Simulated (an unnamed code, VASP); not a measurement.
**One calculation of H3C2N, two programs**

```
C N H
1.0
    14.02824    0.00000    0.00000
     0.00000   14.50000    0.00000
     0.00000    0.00000   15.00000
C N H
2 1 3
Direct
  0.42056 0.49201 0.48935
  0.52418 0.49114 0.49085
  0.60696 0.49043 0.49207
  0.39371 0.43961 0.44291
  0.39217 0.47731 0.55603
  0.39438 0.55981 0.46792
```

Alike in both runs: functional PBE; k mesh 1 × 1 × 1; occupations gaussian, width 0.005 eV; no spin polarisation.

The unnamed code relaxed the structure, and its values are those at the end. VASP's run is a single point on that final structure, the one shown.

```csv
,VASP,unnamed code
version,VASP 6.6.1,unnamed code
potentials or method,"VASP PAW PBE potentials, release 64 (C, N, H)","scalar-relativistic, plane waves, PAW"
plane-wave cutoff (eV),520,420
valence electrons in the cell,16,16
```

The unnamed code gave:

```
gap on the k mesh at the Fermi level (eV) : 7.25
rms of the force components (eV/Å)        : 0.001
```

Which values does VASP return?

gap on the k mesh at the Fermi level (eV): 7.26; rms of the force components (eV/Å): 0.137.

One of these differences is far larger than is usual between the two programs; its cause wasn't traced.

Noted on VASP's run: the standard files for N, O and F lose accuracy on very short bonds.

Cost of the runs:

- unnamed code: 16 s of wall time on 4 threads of an Arm Neoverse V1, started by `dft run input.yaml --threads 4 --pin off --max-ram 11264MiB --backend cpu --events-out ev --progress --plain --runs-dir out`.

Each run was timed once on a shared host, so it is rough. The unnamed code's time covers its whole relaxation, of 5 steps. The unnamed code was a development build. These times show the scale of the cost.
